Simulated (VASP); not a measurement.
Ti:

```
Ti
1.0
     2.95000    0.00000    0.00000
    -1.47500    2.55477    0.00000
     0.00000    0.00000    4.68000
Ti
2
Direct
  0.33333 0.66667 0.25000
  0.66667 0.33333 0.75000
```

* Program: VASP 6.6.1
* Task: relaxation of cell and atoms
* Functional: LDA
* Potentials or basis: VASP PAW LDA potentials, release 64 (Ti_sv)
* Cutoff: 500 eV
* k mesh: 8 × 8 × 5
* Occupations: fermi-dirac, width 0.1 eV
* Spin: no spin polarisation

At the start: pressure -9.7 GPa; volume 17.64 Å³/atom.

**Question.** Where does the relaxation end?

**Answer.** Over 6 steps the energy falls by 49.9 meV/atom and the volume is 16.11 Å³/atom (-8.7 %); space group P6_3/mmc (No. 194, to 0.1 Å) before and after.

The path:
```tsv
step	energy change (eV)	largest force (eV/Å)	pressure (GPa)	volume (Å³)
1	0.0000	0.0000	-9.75	35.27
2	-0.0378	0.0000	9.72	30.07
3	-0.0997	0.0000	-0.10	32.23
4	-0.0997	0.0000	0.14	32.18
5	-0.0997	0.0000	-0.09	32.23
6	-0.0997	0.0000	-0.03	32.22
```

Final structure:
```xyz
2
Lattice="2.8631 0.0000 0.0000 -1.4316 2.4796 0.0000 0.0000 0.0000 4.5382" Properties=species:S:1:pos:R:3 pbc="T T T"
Ti    0.0000    1.6530    1.1346
Ti    1.4316    0.8265    3.4037
```

The LDA cell relaxation behind this (2 atoms in its input) took 94 s of wall time on one MPI rank of Intel Xeon (Emerald Rapids). Command: `mpirun -np 1 vasp_std > vasp.out`. The host was shared with other jobs.
